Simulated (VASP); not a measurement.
# ZnCu2SnSe4: single point with LDA

ZnCu2SnSe4:

```
CELL_PARAMETERS angstrom
-2.79893 2.79893 5.59464
2.79893 -2.79893 5.59464
2.79893 2.79893 -5.59464
ATOMIC_POSITIONS crystal
Zn 0.75000 0.25000 0.50000
Cu 0.25000 0.75000 0.50000
Cu 0.00000 0.00000 0.00000
Sn 0.50000 0.50000 0.00000
Se 0.63058 0.64067 0.53335
Se 0.10732 0.09723 0.46665
Se 0.90277 0.36942 0.01009
Se 0.35933 0.89268 0.98991
```

| Item | Value |
| --- | --- |
| Program | VASP 6.6.1 |
| Task | single point |
| Functional | LDA |
| Potentials or basis | VASP PAW LDA potentials, release 64 (Zn, Cu, Sn_d, Se) |
| Cutoff | 520 eV |
| k mesh | 6 × 6 × 6 |
| Occupations | fermi-dirac, width 0.02 eV |
| Spin | no spin polarisation |

| Property | Result |
| --- | --- |
| Pressure | 0.3 GPa |
| Largest force | 0.020 eV/Å |
| Band gap on the k mesh | 0.01 eV |

Forces on the atoms (eV/Å):
```
Zn   0.000  0.000  0.000
Cu   0.000  0.000  0.000
Cu   0.000  0.000  0.000
Sn   0.000  0.000  0.000
Se  -0.015 -0.010  0.008
Se   0.015  0.010  0.008
Se   0.010 -0.015 -0.008
Se  -0.010  0.015 -0.008
```

Levels at points of the mesh, in eV from the valence-band top:
```csv
k point,band 33,band 34,band 35,band 36,band 37,band 38,band 39,band 40
"(0.00, 0.00, 0.00)",-1.86,-0.23,0.00,0.00,0.01,1.53,2.23,3.36
"(0.50, 0.00, 0.00)",-1.45,-1.40,-1.32,-0.68,1.41,2.69,2.93,3.83
"(0.50, 0.50, 0.00)",-1.01,-0.89,-0.67,-0.47,0.13,1.81,2.58,3.63
"(0.50, 0.50, 0.50)",-1.33,-1.33,-1.09,-1.09,0.81,1.57,1.57,1.83
```

Wall time 4.9 min on 1 thread of Intel(R) Xeon(R) 6975P-C (Granite Rapids), on a shared host, peak memory 0.51 GiB.

Caveat: the smearing spreads over this small gap; semilocal functionals underestimate gaps, and a narrow one can read as zero; spin-orbit coupling is left out, which moves the levels of the heavy elements. A k mesh can miss the band edges.
